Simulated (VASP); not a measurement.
# SrO (P4/nmm) in VASP: single point with PBE

Aim: the single point of SrO with PBE.

Program: VASP 6.6.1. These are calculated values, not measurements. Logs are shortened: lines on timing, memory, paths and dates and some standing lists are left out, and cuts for length are marked.

### Step 1. The cell of the first run

It takes space group P4/nmm (No. 129, tetragonal). Conventional cell: a = 4.486 Å, b = 4.486 Å, c = 3.597 Å, α = 90.00°, β = 90.00°, γ = 90.00°. Sr (site symmetry 4mm) has 4 O at 2.44 Å within 3.2 Å. O (site symmetry -4m2) has 4 Sr at 2.44 Å and 4 O at 3.17 Å within 3.2 Å.

### Step 2. Single point, PBE

POSCAR reads:

```
SrO
1.0
    4.4863742577      0.0000000000      0.0000000000
    0.0000000000      4.4863742577      0.0000000000
    0.0000000000      0.0000000000      3.5966252849
Sr O
2 2
Direct
    0.5000000000      0.0000000000      0.2703680608
    0.0000000000      0.5000000000      0.7296319392
    0.0000000000      0.0000000000      0.0000000000
    0.5000000000      0.5000000000      0.0000000000
```

INCAR.step1 reads:

```
SYSTEM = SrO
  PREC = Accurate
  ENCUT = 520
  EDIFF = 1E-7
  ISMEAR = 0
  SIGMA = 0.05
  LREAL = .FALSE.
  LASPH = .TRUE.
  NELM = 60
  ALGO = Normal
  ISIF = 2
  LWAVE = .FALSE.
  LCHARG = .TRUE.
  GGA = PE
  NBANDS = 24
```

KPOINTS.step1 reads:

```
Automatic mesh
0
G
  8 8 10
  0 0 0
```

INCAR.step2 reads:

```
SYSTEM = SrO
  PREC = Accurate
  ENCUT = 520
  EDIFF = 1E-7
  ISMEAR = -5
  SIGMA = 0.05
  LREAL = .FALSE.
  LASPH = .TRUE.
  NELM = 60
  ALGO = Normal
  ISIF = 2
  LWAVE = .FALSE.
  LCHARG = .FALSE.
  GGA = PE
  LORBIT = 11
  NEDOS = 2001
  ICHARG = 11
```

KPOINTS.step2 reads:

```
Automatic mesh
0
G
  12 12 15
  0 0 0
```

Potentials or basis: VASP PAW PBE potentials, release 64 (Sr_sv, O).

Command:

```
$ cat potpaw_PBE.64/Sr_sv/POTCAR potpaw_PBE.64/O/POTCAR > POTCAR
$ cp INCAR.step1 INCAR
$ cp KPOINTS.step1 KPOINTS
$ mpirun -np 1 vasp_std > vasp.out
$ cp INCAR.step2 INCAR
$ cp KPOINTS.step2 KPOINTS
$ mpirun -np 1 vasp_std > vasp.out
```

OUTCAR:

```text
SYSTEM = SrO
   PREC = Accurate
   ENCUT = 520
   EDIFF = 1E-7
   ISMEAR = -5
   LREAL = .FALSE.
   LASPH = .TRUE.
   NELM = 60
   ISIF = 2
   GGA = PE
   LORBIT = 11
   ICHARG = 11

 ion  position               nearest neighbor table
   1  0.500  0.000  0.270-   3 2.44   4 2.44   4 2.44   3 2.44   4 3.45   3 3.45   3 3.45   4 3.45
                             2 3.58   2 3.58   2 3.58   2 3.58   2 3.72   2 3.72   2 3.72   2 3.72
   2  0.000  0.500  0.730-   3 2.44   4 2.44   3 2.44   4 2.44   3 3.45   3 3.45   4 3.45   4 3.45
                             1 3.58   1 3.58   1 3.58   1 3.58   1 3.72   1 3.72   1 3.72   1 3.72
   3  0.000  0.000  0.000-   1 2.44   2 2.44   2 2.44   1 2.44   2 3.45   2 3.45   1 3.45   1 3.45

   4  0.500  0.500  0.000-   1 2.44   2 2.44   1 2.44   2 2.44   2 3.45   1 3.45   2 3.45   1 3.45

  LATTYP: Found a simple tetragonal cell.
 ALAT       =     4.4863742577
 C/A-ratio  =     0.8016774969

  Lattice vectors:

 A1 = (   4.4863742577,   0.0000000000,   0.0000000000)
 A2 = (   0.0000000000,   4.4863742577,   0.0000000000)
 A3 = (   0.0000000000,   0.0000000000,   3.5966252849)

Analysis of symmetry for initial positions (statically):
=====================================================================
 Subroutine PRICEL returns:
 Original cell was already a primitive cell.

 Routine SETGRP: Setting up the symmetry group for a
 simple tetragonal supercell.

 Subroutine GETGRP returns: Found 16 space group operations
 (whereof  8 operations were pure point group operations)
 out of a pool of 16 trial point group operations.

The static configuration has the point symmetry D_2d.
 The point group associated with its full space group is D_4h.

Analysis of symmetry for dynamics (positions and initial velocities):
=====================================================================
 Subroutine PRICEL returns:
 Original cell was already a primitive cell.

 Routine SETGRP: Setting up the symmetry group for a
 simple tetragonal supercell.

 Subroutine GETGRP returns: Found 16 space group operations
 (whereof  8 operations were pure point group operations)
 out of a pool of 16 trial point group operations.

The dynamic configuration has the point symmetry D_2d.
 The point group associated with its full space group is D_4h.

 Subroutine INISYM returns: Found 16 space group operations
 (whereof  8 operations are pure point group operations),
 and found     1 'primitive' translations

----------------------------------------------------------------------------------------

                                     Primitive cell
[... 109 lines left out ...]
   NUPDOWN=      -1.0000    fix difference up-down
   EMIN   =  10.00;   EMAX   =-10.00  energy-range for DOS
   EFERMI =   0.00;   METHOD = LEGACY
   ISMEAR =    -5;   SIGMA  =   0.05  broadening in eV -4-tet -1-fermi 0-gaus
   EFERMI_NEDOS =   21; number of points for ismear=-14 and -15
   IALGO  =     38    algorithm
   IMIX   =      4    mixing-type and parameters
     AMIX     =   0.40;   BMIX     =  1.00
     AMIX_MAG =   1.60;   BMIX_MAG =  1.00
  volume/ion in A,a.u.               =      18.10       122.13
  Fermi-wavevector in a.u.,A,eV,Ry     =   1.247085  2.356649 21.160070  1.555221
  Thomas-Fermi vector in A             =   2.381233
   LORBIT       =     11    0 simple, 1 ext, 2 COOP (PROOUT), +10 PAW based schemes
   GGA     = PE    functional components
   LHFCALC =     F    Hartree Fock is set to
   AEXX    =    0.0000 exact exchange contribution
   IVDW    =     0    specifies the selected vdW correction
   LEPSILON=     F    determine dielectric tensor
   LRPA    =     F    only Hartree local field effects (RPA)
 non-spin polarized calculation
 Fermi weights with tetrahedron method with Bloechl corrections
  energy-cutoff  :      520.00
  volume of cell :       72.39
 maximum number of plane-waves:      1968
 NGX is ok and might be reduce to    36

 number of electron      32.0000004 magnetization

 Free energy of the ion-electron system (eV)
  ---------------------------------------------------
  ext. energy  EPLUGINS =         0.00000000
  ---------------------------------------------------
  free energy    TOTEN  =       -22.99691208 eV

  energy without entropy =      -22.99691208  energy(sigma->0) =      -22.99691208

 E-fermi :   1.7613     XC(G=0):  -9.7113

 val. band max:        1.7521935382   @ k =   0.1667   0.1667   0.0000
 cond. band min:       4.2641917021   @ k =   0.0000   0.0000   0.0000
 fundamental gap:      2.5119981639
 Fermi energy:         1.7612976632

 k-point     1 :       0.0000    0.0000    0.0000
  band No.  band energies     occupation
      1     -31.2754      2.00000
      2     -31.1025      2.00000
      3     -14.3552      2.00000
      4     -13.6064      2.00000
      5     -13.6064      2.00000
      6     -13.4536      2.00000
[... 541 lines left out ...]
     19       6.9591      0.00000
     20       7.0969      0.00000

 [... further k-points ...]

------------------------ aborting loop because EDIFF is reached ----------------------------------------

  FORCE on cell =-STRESS in cart. coord.  units (eV):
  Direction    XX          YY          ZZ          XY          YZ          ZX
  --------------------------------------------------------------------------------------
  -------------------------------------------------------------------------------------
  Total        0.3476949      0.3476949      0.1725799      0.0000000      0.0000000      0.0000000
  in kB        7.6952497      7.6952497      3.8195707      0.0000000      0.0000000      0.0000000
  external PRESSURE =       6.4033567 kB  Pullay stress =       0.0000000 kB

 VOLUME and BASIS-vectors are now :
 -----------------------------------------------------------------------------
  energy-cutoff  :      520.00
  volume of cell :       72.39
      direct lattice vectors                 reciprocal lattice vectors
     4.486374258  0.000000000  0.000000000     0.222897142  0.000000000  0.000000000
     0.000000000  4.486374258  0.000000000     0.000000000  0.222897142  0.000000000
     0.000000000  0.000000000  3.596625285     0.000000000  0.000000000  0.278038417

 POSITION                                       TOTAL-FORCE (eV/Angst)
 -----------------------------------------------------------------------------------
      2.24319      0.00000      0.97241         0.000000      0.000000      0.069283
      0.00000      2.24319      2.62421         0.000000      0.000000     -0.069283
      0.00000      0.00000      0.00000         0.000000     -0.000000      0.000000
      2.24319      2.24319      0.00000         0.000000      0.000000      0.000000
 -----------------------------------------------------------------------------------
    total drift:                                0.000000      0.000000     -0.000000

  FREE ENERGIE OF THE ION-ELECTRON SYSTEM (eV)
  ---------------------------------------------------
  free  energy   TOTEN  =       -22.9969120793 eV

  energy  without entropy=      -22.9969120793  energy(sigma->0) =      -22.99691208

 total charge

# of ion       s       p       d       tot
------------------------------------------
    1        2.017   5.786   0.294   8.096
    2        2.017   5.786   0.294   8.096
    3        1.558   3.405   0.000   4.963
    4        1.558   3.405   0.000   4.963
--------------------------------------------------
tot          7.149  18.382   0.588  26.119
```

Run time: 9 min. Hardware: 1 thread of Oxide Virtual Turin-like, shared host; peak memory 0.36 GiB.

Results:

```yaml
Valence_electrons_inside_the_program's_atomic_spheres: Sr 8.10; O 4.96
```
